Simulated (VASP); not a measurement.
# AlGa3N4 (P1) in VASP: a series of runs

Runs on AlGa3N4. Level: PBEsol. Tasks: single point.

Program: VASP 6.6.1. These are calculated values, not measurements. Logs are shortened: lines on timing, memory, paths and dates and some standing lists are left out, and cuts for length are marked.

## (1) The cell of the first run

The typed cell holds 8 atoms: a = 5.142 Å, b = 3.165 Å, c = 5.478 Å, α = 90.00°, β = 90.04°, γ = 90.00°.

## (2) Single point, PBEsol (atom 4 (Ga) moved +0.394 Å along Cartesian [1 -1 0])

Contents of INCAR:

```
ALGO     = Normal         # electronic algorithm
EDIFF    = 1E-7           # SCF threshold, eV
ENCUT    = 520            # plane-wave cutoff, eV
GGA      = PS             # functional
ISIF     = 2              # what is computed and relaxed
ISMEAR   = 0              # smearing method
LASPH    = T              # aspherical terms in the spheres
LCHARG   = F              # write CHGCAR
LREAL    = F              # projectors in reciprocal space
LWAVE    = F              # write WAVECAR
NBANDS   = 41             # bands
NELM     = 100            # most SCF steps
PREC     = Accurate       # precision mode
SIGMA    = 0.05           # smearing width, eV
```

Contents of KPOINTS:

```
k-points
0
Gamma
  6 8 6
```

Contents of POSCAR:

```
AlGa3N4
1.0
    5.1423512025      0.0000000000      0.0001215039
    0.0000000000      3.1649848011      0.0000000000
   -0.0035856884      0.0000000000      5.4784941380
Al Ga N
1 3 4
Direct
    0.0006034235      0.5000000000      0.6673576246
    0.4991167026      0.5000000000      0.3349195796
    0.4990273840      0.0000000000      0.8315570006
    1.0540118452     -0.0879810388      0.1661793274
    0.1196687536      0.5000000000      0.3400974151
    0.1176459797      0.0000000000      0.8263760593
    0.6204436392      0.0000000000      0.1662162869
    0.6312323461      0.5000000000      0.6672965055
```

Potentials or basis: VASP PAW PBE potentials, release 64 (Al, Ga_d, N).

Command:

```bash
$ cat potpaw_PBE.64/Al/POTCAR potpaw_PBE.64/Ga_d/POTCAR potpaw_PBE.64/N/POTCAR > POTCAR
$ mpirun -np 1 vasp_std > vasp.out
```

OUTCAR:

```text
EDIFF = 1E-7
   ENCUT = 520
   GGA = PS
   ISIF = 2
   ISMEAR = 0
   LASPH = T
   LREAL = F
   NELM = 100
   PREC = Accurate

 ion  position               nearest neighbor table
   1  0.001  0.500  0.667-   5 1.89   8 1.90   6 1.90   6 1.90   4 3.04   4 3.05
   2  0.499  0.500  0.335-   7 1.94   7 1.94   8 1.94   5 1.95   4 2.79
   3  0.499  0.000  0.832-   7 1.94   8 1.94   8 1.94   6 1.96
   4  0.054  0.912  0.166-   5 1.65   6 1.91   5 2.12   7 2.25   2 2.79   1 3.04   1 3.05
   5  0.120  0.500  0.340-   4 1.65   1 1.89   2 1.95   4 2.12
   6  0.118  0.000  0.826-   1 1.90   1 1.90   4 1.91   3 1.96
   7  0.620  0.000  0.166-   2 1.94   2 1.94   3 1.94   4 2.25
   8  0.631  0.500  0.667-   1 1.90   2 1.94   3 1.94   3 1.94

  LATTYP: Found a simple monoclinic cell.
 ALAT       =     5.1423512039
 B/A-ratio  =     0.6154742598
 C/A-ratio  =     1.0653677849
 COS(beta)  =    -0.0006308743

  Lattice vectors:

 A1 = (   5.1423512025,   0.0000000000,   0.0001215039)
 A2 = (   0.0000000000,   3.1649848011,   0.0000000000)
 A3 = (  -0.0035856884,   0.0000000000,   5.4784941380)

Analysis of symmetry for initial positions (statically):
=====================================================================
 Subroutine PRICEL returns:
 Original cell was already a primitive cell.

 Routine SETGRP: Setting up the symmetry group for a
 simple monoclinic supercell.

 Subroutine GETGRP returns: Found  1 space group operations
 (whereof  1 operations were pure point group operations)
 out of a pool of  4 trial point group operations.

The static configuration has the point symmetry C_1 .

Analysis of symmetry for dynamics (positions and initial velocities):
=====================================================================
 Subroutine PRICEL returns:
 Original cell was already a primitive cell.

 Routine SETGRP: Setting up the symmetry group for a
 simple monoclinic supercell.

 Subroutine GETGRP returns: Found  1 space group operations
 (whereof  1 operations were pure point group operations)
 out of a pool of  4 trial point group operations.

The dynamic configuration has the point symmetry C_1 .

 Subroutine INISYM returns: Found  1 space group operations
 (whereof  1 operations are pure point group operations),
 and found     1 'primitive' translations

----------------------------------------------------------------------------------------

                                     Primitive cell

[... 103 lines left out ...]
   LREAL  =      F    real-space projection
   EDIFFG = 0.1E-05   stopping-criterion for IOM
   NSW    =      0    number of steps for IOM
   IBRION =     -1    ionic relax: 0-MD 1-quasi-New 2-CG
   NFREE  =      0    steps in history (QN), initial steepest desc. (CG)
   ISIF   =      2    stress and relaxation
   ISYM   =      2    0-nonsym 1-usesym 2-fastsym
   POTIM  = 0.5000    time-step for ionic-motion
   TEBEG  =    0.0;   TEEND  =   0.0 temperature during run
   PSTRESS=    0.0 pullay stress
   NELECT =      62.0000    total number of electrons
   NUPDOWN=      -1.0000    fix difference up-down
   EMIN   =  10.00;   EMAX   =-10.00  energy-range for DOS
   EFERMI =   0.00;   METHOD = LEGACY
   ISMEAR =     0;   SIGMA  =   0.05  broadening in eV -4-tet -1-fermi 0-gaus
   EFERMI_NEDOS =   21; number of points for ismear=-14 and -15
   IALGO  =     38    algorithm
   IMIX   =      4    mixing-type and parameters
     AMIX     =   0.40;   BMIX     =  1.00
     AMIX_MAG =   1.60;   BMIX_MAG =  1.00
  volume/ion in A,a.u.               =      11.15        75.21
  Fermi-wavevector in a.u.,A,eV,Ry     =   1.450354  2.740771 28.620199  2.103525
  Thomas-Fermi vector in A             =   2.567975
   LORBIT       =      0    0 simple, 1 ext, 2 COOP (PROOUT), +10 PAW based schemes
   GGA     = PS    functional components
   LHFCALC =     F    Hartree Fock is set to
   AEXX    =    0.0000 exact exchange contribution
   IVDW    =     0    specifies the selected vdW correction
   LEPSILON=     F    determine dielectric tensor
   LRPA    =     F    only Hartree local field effects (RPA)
 non-spin polarized calculation
 Gauss-broadening in eV      SIGMA  =   0.05
  energy-cutoff  :      520.00
  volume of cell :       89.17
 maximum number of plane-waves:      2426
 NGX is ok and might be reduce to    40

 number of electron      61.9999977 magnetization

 Free energy of the ion-electron system (eV)
  ---------------------------------------------------
  ext. energy  EPLUGINS =         0.00000000
  ---------------------------------------------------
  free energy    TOTEN  =       -53.71997707 eV

  energy without entropy =      -53.71997707  energy(sigma->0) =      -53.71997707

 E-fermi :   5.8689     XC(G=0): -11.7258

 val. band max:        5.6290473558   @ k =   0.0000   0.0000   0.0000
 cond. band min:       7.8008743150   @ k =   0.0000   0.0000   0.0000
 fundamental gap:      2.1718269592
 Fermi energy:         5.8689301397

 k-point     1 :       0.0000    0.0000    0.0000
  band No.  band energies     occupation
      1     -10.9010      2.00000
      2      -9.7208      2.00000
      3      -9.2326      2.00000
      4      -8.9703      2.00000
      5      -8.1878      2.00000
      6      -8.0848      2.00000
[... 1045 lines left out ...]
     40      14.3366      0.00000
     41      15.2533      0.00000

 [... further k-points ...]
[... 5 lines left out ...]
  --------------------------------------------------------------------------------------
  -------------------------------------------------------------------------------------
  Total       -0.1162610      4.9851029      3.4318409     -1.5581647     -4.9642497      1.0955854
  in kB       -2.0890553     89.5756847     61.6656274    -27.9981524    -89.2009801     19.6862157
  external PRESSURE =      49.7174189 kB  Pullay stress =       0.0000000 kB

 VOLUME and BASIS-vectors are now :
 -----------------------------------------------------------------------------
  energy-cutoff  :      520.00
  volume of cell :       89.17
      direct lattice vectors                 reciprocal lattice vectors
     5.142351203  0.000000000  0.000121504     0.194463572  0.000000000  0.000127277
     0.000000000  3.164984801  0.000000000     0.000000000  0.315957283  0.000000000
    -0.003585688  0.000000000  5.478494138    -0.000004313  0.000000000  0.182531907

 POSITION                                       TOTAL-FORCE (eV/Angst)
 -----------------------------------------------------------------------------------
      0.00071      1.58249      3.65611        -0.433148     -0.152291      0.032758
      2.56543      1.58249      1.83492         1.364863     -0.233501     -0.028054
      2.56319      0.00000      4.55574         0.812347      0.047499      0.097419
      0.27715      2.88653      0.91042        -3.666863      6.320385     -3.137939
      0.61416      1.58249      1.86324         1.392326     -5.513796      3.324233
      0.60201      0.00000      4.52731         0.230397     -0.182748     -0.254919
      3.18994      0.00000      0.91069         0.318624     -0.274443      0.013834
      3.24363      1.58249      3.65586        -0.018546     -0.011103     -0.047332
 -----------------------------------------------------------------------------------
    total drift:                               -0.000586     -0.000005     -0.000271

  FREE ENERGIE OF THE ION-ELECTRON SYSTEM (eV)
  ---------------------------------------------------
  free  energy   TOTEN  =       -53.7199770713 eV

  energy  without entropy=      -53.7199770713  energy(sigma->0) =      -53.71997707
```

OSZICAR:

```text
N       E                     dE             d eps       ncg     rms          rms(c)
DAV:   1     0.631169280945E+03    0.63117E+03   -0.28063E+04 13589   0.259E+03
DAV:   2     0.559596566077E+02   -0.57521E+03   -0.53528E+03 12768   0.644E+02
DAV:   3    -0.538245843050E+02   -0.10978E+03   -0.10648E+03 13894   0.197E+02
DAV:   4    -0.616544371781E+02   -0.78299E+01   -0.77569E+01 16520   0.560E+01
DAV:   5    -0.618667197582E+02   -0.21228E+00   -0.21196E+00 14806   0.904E+00    0.154E+01
DAV:   6    -0.535817882123E+02    0.82849E+01   -0.22825E+01 23246   0.620E+01    0.463E+00
DAV:   7    -0.538175141806E+02   -0.23573E+00   -0.43439E+00 14429   0.118E+01    0.395E+00
DAV:   8    -0.537400193866E+02    0.77495E-01   -0.36865E-01 17392   0.762E+00    0.108E+00
DAV:   9    -0.537207323599E+02    0.19287E-01   -0.83950E-02 19072   0.444E+00    0.595E-01
DAV:  10    -0.537198398446E+02    0.89252E-03   -0.18931E-02 15376   0.113E+00    0.262E-01
DAV:  11    -0.537199146575E+02   -0.74813E-04   -0.23778E-03 20296   0.789E-01    0.425E-02
DAV:  12    -0.537199651968E+02   -0.50539E-04   -0.51028E-04 16672   0.394E-01    0.248E-02
DAV:  13    -0.537199782769E+02   -0.13080E-04   -0.11340E-04 16096   0.828E-02    0.227E-02
DAV:  14    -0.537199772010E+02    0.10760E-05   -0.82818E-06 16040   0.579E-02    0.112E-02
DAV:  15    -0.537199769374E+02    0.26359E-06   -0.41061E-06 20120   0.255E-02    0.204E-03
DAV:  16    -0.537199770722E+02   -0.13478E-06   -0.11871E-06 14632   0.118E-02    0.142E-03
DAV:  17    -0.537199770713E+02    0.82764E-09   -0.73561E-08  9272   0.430E-03
   1 F= -.53719977E+02 E0= -.53719977E+02  d E =-.988014E-14
```

stdout:

```text
POSCAR found type information on POSCAR AlGaN
 POSCAR found :  3 types and       8 ions
 scaLAPACK will be used
 -----------------------------------------------------------------------------
|                                                                             |
|                                                                             |
|     You enforced a specific xc type in the INCAR file but a different       |
|     I HOPE YOU KNOW WHAT YOU ARE DOING!                                     |
|                                                                             |
 -----------------------------------------------------------------------------

 LDA part: xc-table for (Slater+PW92), standard interpolation
 POSCAR, INCAR and KPOINTS ok, starting setup
 FFT: planning ... GRIDC
 FFT: planning ... GRID_SOFT
 FFT: planning ... GRID
 WAVECAR not read
 entering main loop
```

It took 11 min on 1 thread of AMD EPYC (Zen 3), shared host; peak memory 0.47 GiB.

What came out:

```
Free energy            : -53.7200 eV
Pressure               : 5.0 GPa
Largest force          : 7.952 eV/Å
Band gap on the k mesh : 2.17 eV
```

Forces on the atoms (eV/Å):
```
Al  -0.433 -0.152  0.033
Ga   1.365 -0.234 -0.028
Ga   0.812  0.047  0.097
Ga  -3.667  6.320 -3.138
N    1.392 -5.514  3.324
N    0.230 -0.183 -0.255
N    0.319 -0.274  0.014
N   -0.019 -0.011 -0.047
```

Caveat: the cell differs from its parent crystal (atom 4 (Ga) moved +0.394 Å along Cartesian [1 -1 0]); the stress differs along the axes, from -0 to 9 GPa; the PAW data sets were made with another functional, which shifts forces and pressure a little. A k mesh can miss the band edges.

## (3) Single point, PBEsol (atom 4 (Ga) moved -0.225 Å along Cartesian [1 -1 0])

Contents of INCAR:

```
PREC     = Accurate       # precision mode
ENCUT    = 520            # plane-wave cutoff, eV
EDIFF    = 1E-6           # SCF threshold, eV
ISMEAR   = 0              # smearing method
SIGMA    = 0.05           # smearing width, eV
LREAL    = F              # projectors in reciprocal space
LASPH    = T              # aspherical terms in the spheres
NELM     = 100            # most SCF steps
ALGO     = Normal         # electronic algorithm
ISIF     = 2              # what is computed and relaxed
LWAVE    = F              # write WAVECAR
LCHARG   = T              # write CHGCAR
GGA      = PS             # functional
LELF     = T              # ELF
LVHAR    = T            
NBANDS   = 41             # bands
```

Contents of KPOINTS:

```
regular mesh
0
Gamma
  6 8 6
```

POSCAR: that of step 2 with these lines changed.

```diff
@@ -11,3 +11,3 @@
     0.4990273840      0.0000000000      0.8315570006
-    1.0540118452     -0.0879810388      0.1661793274
+    0.9689228164      0.0502684960      0.1661812146
     0.1196687536      0.5000000000      0.3400974151
```

Potentials or basis: VASP PAW PBE potentials, release 64 (Al, Ga_d, N).

Command:

```bash
$ cat potpaw_PBE.64/Al/POTCAR potpaw_PBE.64/Ga_d/POTCAR potpaw_PBE.64/N/POTCAR > POTCAR
$ mpirun -np 1 vasp_std > vasp.out
```

It used 490 s of CPU time on 1 thread of Intel(R) Xeon(R) Processor (Emerald Rapids), with other jobs on the host.

Results (log left out):

```yaml
Free_energy: -54.6433 eV
Pressure: 1.4 GPa
Largest_force: 3.680 eV/Å
Band_gap_on_the_k_mesh: 2.18 eV
```

Forces on the atoms (eV/Å):
```
Al   0.317  0.094 -0.093
Ga  -0.867  0.089  0.158
Ga  -0.520 -0.013 -0.138
Ga   3.387 -1.420 -0.230
N   -0.233  1.095  0.002
N   -0.267  0.160  0.321
N   -1.805 -0.009 -0.035
N   -0.012  0.003  0.016
```

Stress tensor (GPa, compression positive):
```
 5.05  1.59  0.35
 1.59 -0.27  1.27
 0.35  1.27 -0.64
```

Levels at points of the mesh, in eV from the valence-band top:
```tsv
k point	band 29	band 30	band 31	band 32	band 33	band 34
(0.00, 0.00, 0.00)	-0.33	-0.18	0.00	2.18	4.59	4.91
(0.50, 0.00, 0.00)	-0.76	-0.69	-0.29	4.02	4.30	4.39
(0.00, 0.50, 0.00)	-2.07	-2.01	-1.87	5.11	5.38	6.71
(0.50, 0.50, 0.00)	-1.79	-1.56	-1.54	5.41	5.59	5.98
(0.00, 0.00, 0.50)	-0.91	-0.73	-0.21	4.42	4.52	5.99
(0.50, 0.00, 0.50)	-1.51	-1.34	-0.73	5.00	5.24	5.32
(0.00, 0.50, 0.50)	-2.31	-1.02	-0.79	4.77	4.87	5.29
(0.50, 0.50, 0.50)	-1.74	-1.74	-1.46	3.98	4.24	4.32
```

Caveat: the cell differs from its parent crystal (atom 4 (Ga) moved -0.225 Å along Cartesian [1 -1 0]); the stress differs along the axes, from -1 to 5 GPa; the PAW data sets were made with another functional, which shifts forces and pressure a little.
